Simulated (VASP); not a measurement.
# Nb (Pm-3m) in VASP: a series of runs

The runs below take Nb through single point, relaxation of cell and atoms, with PBEsol.

Everything below comes from runs of VASP 6.6.1. Logs are shortened: lines on timing, memory, paths and dates and some standing lists are left out, and cuts for length are marked.

### Step 1. The cell of the first run

It takes space group Pm-3m (No. 221, cubic). The conventional cell has a = 2.141 Å, b = 2.141 Å, c = 2.141 Å, α = 90.00°, β = 90.00°, γ = 90.00°. Within 2.8 Å of Nb (site symmetry m-3m) lie 6 Nb at 2.14 Å.

This isn't the form of Nb at room conditions, which is bcc.

### Step 2. Single point, PBEsol

The input, INCAR:

```
PREC     = Accurate       # precision mode
ENCUT    = 500            # plane-wave cutoff, eV
EDIFF    = 1E-6           # SCF threshold, eV
ISMEAR   = -1             # smearing method
SIGMA    = 0.08           # smearing width, eV
LREAL    = False          # projectors in reciprocal space
LASPH    = True           # aspherical terms in the spheres
NELM     = 120            # most SCF steps
ALGO     = Normal         # electronic algorithm
ISIF     = 2              # what is computed and relaxed
LWAVE    = False          # write WAVECAR
LCHARG   = False          # write CHGCAR
GGA      = PS             # functional
NBANDS   = 12             # bands
GGA_COMPAT= False
```

The input, KPOINTS:

```
Automatic mesh
0
Gamma
  18 18 18
```

The input, POSCAR:

```
Nb
1.0
    2.1410689853      0.0000000000      0.0000000000
    0.0000000000      2.1410689853      0.0000000000
    0.0000000000      0.0000000000      2.1410689853
Nb
1
Direct
    0.0000000000      0.0000000000      0.0000000000
```

Potentials or basis: VASP PAW PBE potentials, release 64 (Nb_sv).

Started as:

```console
$ cat potpaw_PBE.64/Nb_sv/POTCAR > POTCAR
$ mpirun -np 1 vasp_std > vasp.out
```

OUTCAR:

```text
PREC = Accurate
   ENCUT = 500
   EDIFF = 1E-6
   ISMEAR = -1
   LREAL = False
   LASPH = True
   NELM = 120
   ISIF = 2
   GGA = PS

 ion  position               nearest neighbor table
   1  0.000  0.000  0.000-

  LATTYP: Found a simple cubic cell.
 ALAT       =     2.1410689853

  Lattice vectors:

 A1 = (   2.1410689853,   0.0000000000,   0.0000000000)
 A2 = (   0.0000000000,   2.1410689853,   0.0000000000)
 A3 = (   0.0000000000,   0.0000000000,   2.1410689853)

Analysis of symmetry for initial positions (statically):
=====================================================================
 Subroutine PRICEL returns:
 Original cell was already a primitive cell.

 Routine SETGRP: Setting up the symmetry group for a
 simple cubic supercell.

 Subroutine GETGRP returns: Found 48 space group operations
 (whereof 48 operations were pure point group operations)
 out of a pool of 48 trial point group operations.

The static configuration has the point symmetry O_h .

Analysis of symmetry for dynamics (positions and initial velocities):
=====================================================================
 Subroutine PRICEL returns:
 Original cell was already a primitive cell.

 Routine SETGRP: Setting up the symmetry group for a
 simple cubic supercell.

 Subroutine GETGRP returns: Found 48 space group operations
 (whereof 48 operations were pure point group operations)
 out of a pool of 48 trial point group operations.

The dynamic configuration has the point symmetry O_h .

 Subroutine INISYM returns: Found 48 space group operations
 (whereof 48 operations are pure point group operations),
 and found     1 'primitive' translations

----------------------------------------------------------------------------------------

                                     Primitive cell

  volume of cell :       9.8150

  direct lattice vectors                    reciprocal lattice vectors
     2.141068985  0.000000000  0.000000000     0.467056413  0.000000000  0.000000000
     0.000000000  2.141068985  0.000000000     0.000000000  0.467056413  0.000000000
     0.000000000  0.000000000  2.141068985     0.000000000  0.000000000  0.467056413

  length of vectors
     2.141068985  2.141068985  2.141068985     0.467056413  0.467056413  0.467056413

  position of ions in fractional coordinates (direct lattice)
     0.000000000  0.000000000  0.000000000

  ion indices of the primitive-cell ions
[... 80 lines left out ...]
   ISIF   =      2    stress and relaxation
   ISYM   =      2    0-nonsym 1-usesym 2-fastsym
   POTIM  = 0.5000    time-step for ionic-motion
   TEBEG  =    0.0;   TEEND  =   0.0 temperature during run
   PSTRESS=    0.0 pullay stress
   NELECT =      13.0000    total number of electrons
   NUPDOWN=      -1.0000    fix difference up-down
   EMIN   =  10.00;   EMAX   =-10.00  energy-range for DOS
   EFERMI =   0.00;   METHOD = LEGACY
   ISMEAR =    -1;   SIGMA  =   0.08  broadening in eV -4-tet -1-fermi 0-gaus
   EFERMI_NEDOS =   21; number of points for ismear=-14 and -15
   IALGO  =     38    algorithm
   IMIX   =      4    mixing-type and parameters
     AMIX     =   0.40;   BMIX     =  1.00
     AMIX_MAG =   1.60;   BMIX_MAG =  1.00
  volume/ion in A,a.u.               =       9.82        66.24
  Fermi-wavevector in a.u.,A,eV,Ry     =   1.797871  3.397484 43.978676  3.232342
  Thomas-Fermi vector in A             =   2.859125
   LORBIT       =      0    0 simple, 1 ext, 2 COOP (PROOUT), +10 PAW based schemes
   GGA     = PS    functional components
   LHFCALC =     F    Hartree Fock is set to
   AEXX    =    0.0000 exact exchange contribution
   IVDW    =     0    specifies the selected vdW correction
   LEPSILON=     F    determine dielectric tensor
   LRPA    =     F    only Hartree local field effects (RPA)
 non-spin polarized calculation
  energy-cutoff  :      500.00
  volume of cell :        9.82
 maximum number of plane-waves:       280
 NGX is ok and might be reduce to    16

 number of electron      12.9999999 magnetization

 Free energy of the ion-electron system (eV)
  ---------------------------------------------------
  ext. energy  EPLUGINS =         0.00000000
  ---------------------------------------------------
  free energy    TOTEN  =        -3.73348554 eV

  energy without entropy =       -3.71633010  energy(sigma->0) =       -3.72490782

 E-fermi :  22.6702     XC(G=0): -16.0164

 val. band max:       22.6662012036   @ k =   0.3889   0.2222   0.1667
 cond. band min:      22.6714352138   @ k =   0.2222   0.2222   0.1111
 fundamental gap:      0.0052340102
 Fermi energy:        22.6701576324

 k-point     1 :       0.0000    0.0000    0.0000
  band No.  band energies     occupation
      1     -34.8716      2.00000
      2      -5.6823      2.00000
      3      -5.6823      2.00000
      4      -5.6823      2.00000
      5      15.0204      2.00000
      6      15.0204      2.00000
      7      16.7830      2.00000
      8      33.4085      0.00000
      9      33.4085      0.00000
     10      33.4085      0.00000
     11      44.8555      0.00000
     12      44.8555      0.00000
[... 331 lines left out ...]
 k-point    24 :       0.3333    0.1111    0.0000
  band No.  band energies     occupation
      1     -33.3951      2.00000
      2     -11.9920      2.00000
      3      -6.1146      2.00000
      4      -4.8521      2.00000
      5      17.3533      2.00000
      6      19.6638      2.00000
      7      22.6049      1.38644
      8      26.2922      0.00000
      9      27.9308      0.00000
     10      32.7387      0.00000
     11      38.4200      0.00000
     12      40.8663      0.00000

 [... further k-points ...]

------------------------ aborting loop because EDIFF is reached ----------------------------------------

  FORCE on cell =-STRESS in cart. coord.  units (eV):
  Direction    XX          YY          ZZ          XY          YZ          ZX
  --------------------------------------------------------------------------------------
  -------------------------------------------------------------------------------------
  Total       22.7627264     22.7627264     22.7627264     -0.0000000     -0.0000000      0.0000000
  in kB     3715.7191342   3715.7191342   3715.7191342     -0.0000000     -0.0000000      0.0000000
  external PRESSURE =    3715.7191342 kB  Pullay stress =       0.0000000 kB

 VOLUME and BASIS-vectors are now :
 -----------------------------------------------------------------------------
  energy-cutoff  :      500.00
  volume of cell :        9.82
      direct lattice vectors                 reciprocal lattice vectors
     2.141068985  0.000000000  0.000000000     0.467056413  0.000000000  0.000000000
     0.000000000  2.141068985  0.000000000     0.000000000  0.467056413  0.000000000
     0.000000000  0.000000000  2.141068985     0.000000000  0.000000000  0.467056413

 POSITION                                       TOTAL-FORCE (eV/Angst)
 -----------------------------------------------------------------------------------
      0.00000      0.00000      0.00000         0.000000      0.000000      0.000000
 -----------------------------------------------------------------------------------
    total drift:                               -0.000000     -0.000000      0.000000

  FREE ENERGIE OF THE ION-ELECTRON SYSTEM (eV)
  ---------------------------------------------------
  free  energy   TOTEN  =        -3.7334855449 eV

  energy  without entropy=       -3.7163301012  energy(sigma->0) =       -3.72490782
```

Wall time 9.7 s (1 thread of Intel Xeon 8481C, shared host); peak memory 0.13 GiB.

Results:

```
Free energy            : -3.7335 eV
Pressure               : 371.6 GPa
Band gap on the k mesh : zero (an odd number of electrons rules out a gap without spin polarisation)
```

Caveat: the cell stands under pressure; the PAW data sets were made with another functional, which shifts forces and pressure a little.

### Step 3. Relaxation of cell and atoms, PBEsol, target pressure 370 GPa, at which the enthalpy is minimised

This run uses another cell than the first one, of 9.46 Å³/atom.

The input, INCAR:

```
PREC     = Accurate       # precision mode
ENCUT    = 500            # plane-wave cutoff, eV
EDIFF    = 1E-7           # SCF threshold, eV
ISMEAR   = -1             # smearing method
SIGMA    = 0.08           # smearing width, eV
LREAL    = False          # projectors in reciprocal space
LASPH    = True           # aspherical terms in the spheres
NELM     = 120            # most SCF steps
ALGO     = Normal         # electronic algorithm
ISIF     = 3              # what is computed and relaxed
LWAVE    = False          # write WAVECAR
LCHARG   = False          # write CHGCAR
GGA      = PS             # functional
IBRION   = 2              # ionic algorithm
NSW      = 60             # ionic steps
EDIFFG   = -0.005         # ionic threshold
PSTRESS  = 3700.0       
GGA_COMPAT= False        
NELMIN   = 4
```

The input, KPOINTS:

```
regular mesh
0
Gamma
  18 18 18
```

The input, POSCAR:

```
Nb
1.0
    2.1148654595      0.0000000000      0.0000000000
    0.0000000000      2.1148654595      0.0000000000
    0.0000000000      0.0000000000      2.1148654595
Nb
1
Direct
    0.0000000000      0.0000000000      0.0000000000
```

Potentials or basis: VASP PAW PBE potentials, release 64 (Nb_sv).

Started as:

```console
$ cat potpaw_PBE.64/Nb_sv/POTCAR > POTCAR
$ mpirun -np 1 vasp_std > vasp.out
```

It took 1.9 min on 1 thread of Intel Xeon 8481C, shared host; peak memory 0.14 GiB.

The run converged. Its results:

- Free energy: -3.7561 eV
- Relaxed volume: 9.83 Å³/atom
- Relaxed cell: a = 2.142 Å, b = 2.142 Å, c = 2.142 Å, α = 90.00°, β = 90.00°, γ = 90.00°
- Space group after relaxing (to 0.1 Å): Pm-3m (No. 221)
- Energy change on relaxing (the run minimises the enthalpy): -906.2 meV/atom
- Ionic steps: 14
- Pressure after relaxing: 369.9 GPa
- Band gap on the k mesh: zero (an odd number of electrons rules out a gap without spin polarisation)

Step by step:
```tsv
step	energy change (eV)	largest force (eV/Å)	pressure (GPa)	volume (Å³)
1	0.0000	0.0000	423.04	9.46
2	-6.1631	0.0000	72.91	14.43
3	-1.1283	0.0000	356.95	9.92
4	-0.9093	0.0000	369.77	9.83
5	-0.8921	0.0000	370.77	9.82
6	-0.8940	0.0000	370.69	9.82
7	-0.8997	0.0000	370.41	9.82
8	-0.8998	0.0000	370.32	9.82
9	-0.9001	0.0000	370.31	9.82
10	-0.9006	0.0000	370.28	9.82
11	-0.9016	0.0000	370.23	9.82
12	-0.9037	0.0000	370.13	9.82
13	-0.9078	0.0000	369.91	9.83
14	-0.9062	0.0000	369.92	9.83
```

Final structure:
```xyz
1
Lattice="2.1419 0.0000 0.0000 0.0000 2.1419 0.0000 0.0000 0.0000 2.1419" Properties=species:S:1:pos:R:3 pbc="T T T"
Nb    0.0000    0.0000    0.0000
```

Levels at points of the mesh, in eV from the Fermi level:
```csv
k point,band 3,band 4,band 5,band 6,band 7,band 8,band 9,band 10
"(0.00, 0.00, 0.00)",-28.35,-28.35,-7.64,-7.64,-5.89,10.73,10.73,10.73
"(0.50, 0.00, 0.00)",-27.37,-27.37,-5.51,-2.03,1.85,1.85,2.61,11.82
"(0.50, 0.50, 0.00)",-34.98,-26.46,-11.43,-1.39,3.79,3.79,11.19,11.19
"(0.50, 0.50, 0.50)",-33.63,-33.63,-8.00,-8.00,-8.00,4.48,17.35,17.35
```

Caveat: the cell is relaxed towards a set pressure, so the run minimises the enthalpy, not the energy; the PAW data sets were made with another functional, which shifts forces and pressure a little.
